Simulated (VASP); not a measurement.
Runs of VASP 6.6.1 on Os. The structure is that of space group P6_3/mmc (No. 194), or close to it. The cells are those of the table. 

| task | cell | cutoff (eV) | gap on the mesh (eV) | pressure (GPa) |
| --- | --- | --- | --- | --- |
| single point | a = 2.752, b = 2.752, c = 4.352 Å, angles 90.0, 90.0, 120.0°, 2 atoms | 520 | none | -0.2 |
| single point | a = 2.790, b = 2.790, c = 4.403 Å, angles 90.0, 90.0, 120.0°, 2 atoms | 520 | none | -14.6 |
| single point | a = 2.713, b = 2.713, c = 4.299 Å, angles 90.0, 90.0, 120.0°, 2 atoms | 520 | none | (a) |
| electric field gradients | a = 2.734, b = 2.734, c = 4.320 Å, angles 90.0, 90.0, 120.0°, 2 atoms | 520 | none | 8.7 |
| relaxation of shape and atoms at fixed volume | relaxed from a = 2.714, b = 2.714, c = 4.296 Å, angles 90.0, 90.0, 120.0°, 2 atoms | 600 | none | 18.3 |
| electric field gradients | a = 2.752, b = 2.752, c = 4.352 Å, angles 90.0, 90.0, 120.0°, 2 atoms | 520 | none | -0.2 |
| single point | a = 2.771, b = 2.771, c = 4.378 Å, angles 90.0, 90.0, 120.0°, 2 atoms | 520 | none | (b) |
| single point | a = 2.733, b = 2.733, c = 4.326 Å, angles 90.0, 90.0, 120.0°, 2 atoms | 520 | none | 8.4 |

Alike in all rows: level PBE; potentials or basis VASP PAW PBE potentials, release 64 (Os); no spin polarisation; k mesh 18 × 18 × 10; smearing gaussian 0.05 eV.

Question: Fill in the values left out.

Answer: (a) 18.1; (b) -7.8.

Caveats: spin-orbit coupling is left out, which moves the levels of the heavy elements; the cell stands under pressure (at least some runs); the cell stands under tension (at least some runs).

A k mesh can miss the band edges, and the runs leave out spin-orbit coupling on Os.

A gap of «none» marks levels without a gap at the run's occupations.

Timing: 8 timed runs behind this (inputs of 2 atoms) took 42 to 96 s of wall time each (median 49 s), on one MPI rank of Intel Xeon Platinum 8488C (Sapphire Rapids). For example: PBE single point (5 runs), 42 to 59 s each; PBE cell relaxation, 96 s. Launch command: `mpirun -np 1 vasp_std > vasp.out`. Each time covers all that its run computed. The hosts were shared, so the times are rough.
